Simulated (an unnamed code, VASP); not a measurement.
**One calculation of Te, two programs**

File INCAR:

```
SYSTEM = Te
PREC     = Accurate       ! precision mode
ENCUT    = 520            ! plane-wave cutoff, eV
EDIFF    = 1E-6           ! SCF threshold, eV
ISMEAR   = -1             ! smearing method
SIGMA    = 0.1            ! smearing width, eV
LREAL    = .False.        ! projectors in reciprocal space
LASPH    = .True.         ! aspherical terms in the spheres
NELM     = 80             ! most SCF steps
ALGO     = Normal         ! electronic algorithm
ISIF     = 2              ! what is computed and relaxed
LWAVE    = .False.        ! write WAVECAR
LCHARG   = .False.        ! write CHGCAR
GGA      = PE             ! functional
NBANDS   = 9              ! bands
```

Contents of KPOINTS:

```
regular mesh
0
Gamma
  18 18 18
  0 0 0
```

Contents of POSCAR:

```
Te
1.0
    0.0000000000      2.4193645619      2.4193645619
    2.4193645619      0.0000000000      2.4193645619
    2.4193645619      2.4193645619      0.0000000000
Te
1
Direct
    0.0000000000      0.0000000000      0.0000000000
```

Input for the unnamed code:

```yaml
crystal:
  lattice:
    - [0.0, 2.4193645619, 2.4193645619]
    - [2.4193645619, 0.0, 2.4193645619]
    - [2.4193645619, 2.4193645619, 0.0]
  atoms:
    - { symbol: Te, position: [0.0, 0.0, 0.0] }
hamiltonian:
  xc: pbe
  pseudopotentials:
    kind: paw
    paw:
      Te: "pseudopotentials/Te.paw"
basis:
  ecutwfc: 420
  fft_grid_basis: typed
kpoints:
  mp_grid: { grid: [18, 18, 18], shift: [0, 0, 0] }
magnetization:
  spin_polarized: false
scf:
  occupations: { method: fermi_dirac, width: 0.1 }
output:
  stress: true
```

Alike in both runs: task single point; functional PBE; k mesh 18 × 18 × 18; occupations fermi-dirac, width 0.1 eV; no spin polarisation.

```csv
,VASP,unnamed code
version,VASP 6.6.1,unnamed code
potentials or method,"VASP PAW PBE potentials, release 64 (Te)","plane waves (420 eV) with PAW, scalar-relativistic"
plane-wave cutoff (eV),520,420
valence electrons in the cell,6,16
```

|  | VASP | unnamed code | unnamed code less VASP |
| --- | --- | --- | --- |
| pressure (GPa) | -0.1 | 0.0 | +0.09 |

With one functional, cell and mesh, what is left measures potentials, basis and numerics. VASP's potentials hold 6 valence electrons a cell and the unnamed code's 16, so a difference there can come from the potentials and not from the codes.

Neither program's run includes spin-orbit coupling.
